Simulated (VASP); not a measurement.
# Ac2N (Fm-3m) in VASP: single point with PBEsol

Aim: the single point of Ac2N with PBEsol.

Everything below comes from runs of VASP 6.6.1. Logs are shortened: lines on timing, memory, paths and dates and some standing lists are left out, and cuts for length are marked.

### 1 The cell of the first run

It takes space group Fm-3m (No. 225, cubic). The conventional cell has a = 6.599 Å, b = 6.599 Å, c = 6.599 Å, α = 90.00°, β = 90.00°, γ = 90.00°. Within 3.8 Å of Ac (site symmetry -43m) lie 4 N at 2.86 Å and 6 Ac at 3.30 Å. Within 3.8 Å of N (site symmetry m-3m) lie 8 Ac at 2.86 Å.

### 2 Single point, PBEsol (23.95 Å³/atom)

Contents of INCAR:

```
SYSTEM = Ac2N
ALGO = Fast ; EDIFF = 1E-6
ENCUT = 520 ; GGA = PS
ISIF = 2 ; ISMEAR = 0
LASPH = .True. ; LCHARG = .False.
LREAL = .False. ; LWAVE = .False.
NBANDS = 20 ; NELM = 100
PREC = Accurate ; SIGMA = 0.05
```

Contents of KPOINTS:

```
k-points
0
Gamma
  10 10 10
  0 0 0
```

Contents of POSCAR:

```
Ac2N
1.0
    0.0000000000      3.2996002506      3.2996002506
    3.2996002506      0.0000000000      3.2996002506
    3.2996002506      3.2996002506      0.0000000000
Ac N
2 1
Direct
    0.2500000000      0.2500000000      0.2500000000
    0.7500000000      0.7500000000      0.7500000000
    0.0000000000      0.0000000000      0.0000000000
```

Potentials or basis: VASP PAW PBE potentials, release 64 (Ac, N).

Run with:

```bash
$ cat potpaw_PBE.64/Ac/POTCAR potpaw_PBE.64/N/POTCAR > POTCAR
$ mpirun -np 1 vasp_std > vasp.out
```

OUTCAR:

```text
SYSTEM = Ac2N
   EDIFF = 1E-6
   ENCUT = 520
   GGA = PS
   ISIF = 2
   ISMEAR = 0
   LASPH = .True.
   LREAL = .False.
   NELM = 100
   PREC = Accurate

 ion  position               nearest neighbor table
   1  0.250  0.250  0.250-   2 3.30   2 3.30   2 3.30   2 3.30   2 3.30   2 3.30
   2  0.750  0.750  0.750-   1 3.30   1 3.30   1 3.30   1 3.30   1 3.30   1 3.30
   3  0.000  0.000  0.000-

  LATTYP: Found a face centered cubic cell.
 ALAT       =     6.5992005012

  Lattice vectors:

 A1 = (   0.0000000000,   3.2996002506,   3.2996002506)
 A2 = (   3.2996002506,   0.0000000000,   3.2996002506)
 A3 = (   3.2996002506,   3.2996002506,   0.0000000000)

Analysis of symmetry for initial positions (statically):
=====================================================================
 Subroutine PRICEL returns:
 Original cell was already a primitive cell.

 Routine SETGRP: Setting up the symmetry group for a
 face centered cubic supercell.

 Subroutine GETGRP returns: Found 48 space group operations
 (whereof 48 operations were pure point group operations)
 out of a pool of 48 trial point group operations.

The static configuration has the point symmetry O_h .

Analysis of symmetry for dynamics (positions and initial velocities):
=====================================================================
 Subroutine PRICEL returns:
 Original cell was already a primitive cell.

 Routine SETGRP: Setting up the symmetry group for a
 face centered cubic supercell.

 Subroutine GETGRP returns: Found 48 space group operations
 (whereof 48 operations were pure point group operations)
 out of a pool of 48 trial point group operations.

The dynamic configuration has the point symmetry O_h .

 Subroutine INISYM returns: Found 48 space group operations
 (whereof 48 operations are pure point group operations),
 and found     1 'primitive' translations

----------------------------------------------------------------------------------------

                                     Primitive cell

  volume of cell :      71.8479

  direct lattice vectors                    reciprocal lattice vectors
     0.000000000  3.299600251  3.299600251    -0.151533508  0.151533508  0.151533508
     3.299600251  0.000000000  3.299600251     0.151533508 -0.151533508  0.151533508
     3.299600251  3.299600251  0.000000000     0.151533508  0.151533508 -0.151533508

  length of vectors
     4.666339425  4.666339425  4.666339425     0.262463734  0.262463734  0.262463734

  position of ions in fractional coordinates (direct lattice)
     0.250000000  0.250000000  0.250000000
     0.750000000  0.750000000  0.750000000
     0.000000000  0.000000000  0.000000000

  ion indices of the primitive-cell ions
   primitive index   ion index
                 1           1
                 2           2
                 3           3

----------------------------------------------------------------------------------------

 KPOINTS: k-points

Automatic generation of k-mesh.
 Grid dimensions read from file:
 generate k-points for:   10   10   10

 Generating k-lattice:

  Cartesian coordinates                     Fractional coordinates (reciprocal lattice)
    -0.015153351  0.015153351  0.015153351     0.100000000  0.000000000  0.000000000
     0.015153351 -0.015153351  0.015153351     0.000000000  0.100000000  0.000000000
     0.015153351  0.015153351 -0.015153351     0.000000000  0.000000000  0.100000000

  Length of vectors
     0.026246373  0.026246373  0.026246373

  Shift w.r.t. Gamma in fractional coordinates (k-lattice)
     0.000000000  0.000000000  0.000000000

 Subroutine IBZKPT returns following result:
 ===========================================

 Found     47 irreducible k-points:

 Following reciprocal coordinates:
            Coordinates               Weight
  0.000000  0.000000  0.000000      1.000000
  0.100000  0.000000  0.000000      8.000000
  0.200000  0.000000  0.000000      8.000000
  0.300000  0.000000  0.000000      8.000000
  0.400000  0.000000  0.000000      8.000000
  0.500000  0.000000  0.000000      4.000000
[... 16 lines left out ...]
  0.300000  0.300000  0.000000      6.000000
  0.400000  0.300000  0.000000     24.000000
 [... further k-points ...]
   k-points           NKPTS =     47   k-points in BZ     NKDIM =     47   number of bands    NBANDS=     20
   number of dos      NEDOS =    301   number of ions     NIONS =      3
   total plane-waves  NPLWV =  46656
   dimension x,y,z NGX =    36 NGY =   36 NGZ =   36
   dimension x,y,z NGXF=    72 NGYF=   72 NGZF=   72
   ions per type =               2   1
   NGX,Y,Z   is equivalent  to a cutoff of  12.83, 12.83, 12.83 a.u.
   NGXF,Y,Z  is equivalent  to a cutoff of  25.65, 25.65, 25.65 a.u.
 SYSTEM =  Ac2N
   PREC   = accura    normal or accurate (medium, high low for compatibility)
   ISTART =      0    job   : 0-new  1-cont  2-samecut
   ICHARG =      2    charge: 1-file 2-atom 10-const
   ISPIN  =      1    spin polarized calculation?
   LNONCOLLINEAR =      F non collinear calculations
   LSORBIT =      F    spin-orbit coupling
   LASPH  =      T    aspherical Exc in radial PAW
   ENCUT  =  520.0 eV  38.22 Ry    6.18 a.u.   8.68  8.68  8.68*2*pi/ulx,y,z
   NELM   =    100;   NELMIN=  2; NELMDL= -5     # of ELM steps
   EDIFF  = 0.1E-05   stopping-criterion for ELM
   LREAL  =      F    real-space projection
   EDIFFG = 0.1E-04   stopping-criterion for IOM
   NSW    =      0    number of steps for IOM
   IBRION =     -1    ionic relax: 0-MD 1-quasi-New 2-CG
   NFREE  =      0    steps in history (QN), initial steepest desc. (CG)
   ISIF   =      2    stress and relaxation
   ISYM   =      2    0-nonsym 1-usesym 2-fastsym
   POTIM  = 0.5000    time-step for ionic-motion
   TEBEG  =    0.0;   TEEND  =   0.0 temperature during run
   PSTRESS=    0.0 pullay stress
   NELECT =      27.0000    total number of electrons
   NUPDOWN=      -1.0000    fix difference up-down
   EMIN   =  10.00;   EMAX   =-10.00  energy-range for DOS
   EFERMI =   0.00;   METHOD = LEGACY
   ISMEAR =     0;   SIGMA  =   0.05  broadening in eV -4-tet -1-fermi 0-gaus
   EFERMI_NEDOS =   21; number of points for ismear=-14 and -15
   IALGO  =     68    algorithm
   IMIX   =      4    mixing-type and parameters
     AMIX     =   0.40;   BMIX     =  1.00
     AMIX_MAG =   1.60;   BMIX_MAG =  1.00
  volume/ion in A,a.u.               =      23.95       161.62
  Fermi-wavevector in a.u.,A,eV,Ry     =   1.181385  2.232494 18.989248  1.395670
  Thomas-Fermi vector in A             =   2.317659
   LORBIT       =      0    0 simple, 1 ext, 2 COOP (PROOUT), +10 PAW based schemes
   GGA     = PS    functional components
   LHFCALC =     F    Hartree Fock is set to
   AEXX    =    0.0000 exact exchange contribution
   IVDW    =     0    specifies the selected vdW correction
   LEPSILON=     F    determine dielectric tensor
   LRPA    =     F    only Hartree local field effects (RPA)
 non-spin polarized calculation
 RMM-DIIS sequential band-by-band and
 Gauss-broadening in eV      SIGMA  =   0.05
  energy-cutoff  :      520.00
  volume of cell :       71.85
 maximum number of plane-waves:      1964
   NGX = 17   NGY = 17   NGZ = 17

 number of electron      27.0000001 magnetization

 Free energy of the ion-electron system (eV)
  ---------------------------------------------------
  ext. energy  EPLUGINS =         0.00000000
  ---------------------------------------------------
  free energy    TOTEN  =       -17.99744900 eV

  energy without entropy =      -17.99457300  energy(sigma->0) =      -17.99601100

 E-fermi :   8.6706     XC(G=0): -11.0799

 val. band max:        8.6469213404   @ k =  -0.3000   0.1000   0.0000
 cond. band min:       8.7087480752   @ k =   0.3000   0.1000   0.0000
 fundamental gap:      0.0618267348
 Fermi energy:         8.6705969739

 k-point     1 :       0.0000    0.0000    0.0000
  band No.  band energies     occupation
      1     -27.1084      2.00000
      2     -26.2900      2.00000
      3      -7.5707      2.00000
      4      -7.5707      2.00000
      5      -7.5707      2.00000
      6      -5.5356      2.00000
[... 12 lines left out ...]
     19      13.2941      0.00000
     20      13.3708      0.00000

 k-point     2 :       0.1000    0.0000    0.0000
  band No.  band energies     occupation
      1     -27.0886      2.00000
      2     -26.3102      2.00000
      3      -7.5565      2.00000
      4      -7.5375      2.00000
      5      -7.5375      2.00000
      6      -5.8951      2.00000
[... 12 lines left out ...]
     19      13.1977      0.00000
     20      13.2719      0.00000

 k-point     3 :       0.2000    0.0000    0.0000
  band No.  band energies     occupation
      1     -27.0309      2.00000
      2     -26.3688      2.00000
      3      -7.5303      2.00000
      4      -7.4376      2.00000
      5      -7.4376      2.00000
      6      -6.3917      2.00000
[... 12 lines left out ...]
     19      13.0245      0.00000
     20      13.0265      0.00000

 k-point     4 :       0.3000    0.0000    0.0000
  band No.  band energies     occupation
      1     -26.9410      2.00000
      2     -26.4599      2.00000
      3      -7.5383      2.00000
      4      -7.2718      2.00000
      5      -7.2718      2.00000
      6      -6.7454      2.00000
[... 12 lines left out ...]
     19      12.9571      0.00000
     20      13.0065      0.00000

 k-point     5 :       0.4000    0.0000    0.0000
  band No.  band energies     occupation
      1     -26.8273      2.00000
      2     -26.5744      2.00000
      3      -7.6017      2.00000
      4      -7.0436      2.00000
      5      -7.0436      2.00000
      6      -6.9015      2.00000
[... 12 lines left out ...]
     19      12.1825      0.00000
     20      12.1978      0.00000
[... 353 lines left out ...]
      6      -6.6771      2.00000
[... 12 lines left out ...]
     19      11.7365      0.00000
     20      12.0094      0.00000

 k-point    22 :      -0.2000    0.2000    0.0000
  band No.  band energies     occupation
      1     -26.9200      2.00000
      2     -26.4784      2.00000
      3      -8.0591      2.00000
      4      -7.1500      2.00000
      5      -6.9875      2.00000
      6      -6.8641      2.00000
[... 12 lines left out ...]
     19      12.2446      0.00000
     20      12.4165      0.00000

 k-point    23 :       0.3000    0.3000    0.0000
  band No.  band energies     occupation
      1     -26.9263      2.00000
      2     -26.4652      2.00000
      3      -8.1203      2.00000
      4      -7.9158      2.00000
      5      -7.9158      2.00000
      6      -5.9159      2.00000
[... 12 lines left out ...]
     19      11.5648      0.00000
     20      12.0197      0.00000

 k-point    24 :       0.4000    0.3000    0.0000
  band No.  band energies     occupation
      1     -26.8732      2.00000
      2     -26.5150      2.00000
      3      -8.4680      2.00000
      4      -7.9483      2.00000
      5      -7.9361      2.00000
      6      -5.5157      2.00000
[... 12 lines left out ...]
     19      11.9695      0.00000
     20      12.3611      0.00000

 [... further k-points ...]

------------------------ aborting loop because EDIFF is reached ----------------------------------------

  FORCE on cell =-STRESS in cart. coord.  units (eV):
  Direction    XX          YY          ZZ          XY          YZ          ZX
  --------------------------------------------------------------------------------------
  -------------------------------------------------------------------------------------
  Total        0.0376019      0.0376019      0.0376019     -0.0000000     -0.0000000      0.0000000
  in kB        0.8385069      0.8385069      0.8385069     -0.0000000     -0.0000000      0.0000000
  external PRESSURE =       0.8385069 kB  Pullay stress =       0.0000000 kB

 VOLUME and BASIS-vectors are now :
 -----------------------------------------------------------------------------
  energy-cutoff  :      520.00
  volume of cell :       71.85
      direct lattice vectors                 reciprocal lattice vectors
     0.000000000  3.299600251  3.299600251    -0.151533508  0.151533508  0.151533508
     3.299600251  0.000000000  3.299600251     0.151533508 -0.151533508  0.151533508
     3.299600251  3.299600251  0.000000000     0.151533508  0.151533508 -0.151533508

 POSITION                                       TOTAL-FORCE (eV/Angst)
 -----------------------------------------------------------------------------------
      1.64980      1.64980      1.64980        -0.000000     -0.000000      0.000000
      4.94940      4.94940      4.94940         0.000000      0.000000     -0.000000
      0.00000      0.00000      0.00000         0.000000      0.000000      0.000000
 -----------------------------------------------------------------------------------
    total drift:                                0.000000      0.000000      0.000000

  FREE ENERGIE OF THE ION-ELECTRON SYSTEM (eV)
  ---------------------------------------------------
  free  energy   TOTEN  =       -17.9974490041 eV

  energy  without entropy=      -17.9945729972  energy(sigma->0) =      -17.99601100
```

Wall time 97 s (1 thread of Intel Xeon 6975P-C (Granite Rapids), shared host); peak memory 0.26 GiB.

Results:

- Free energy: -17.9974 eV
- Pressure: 0.1 GPa
- Band gap on the k mesh: zero (an odd number of electrons rules out a gap without spin polarisation)

Caveat: the PAW data sets were made with another functional, which shifts forces and pressure a little; spin-orbit coupling is left out, which moves the levels of the heavy elements.

The gap in the log of VASP goes by the Fermi energy; the results here count the filled bands.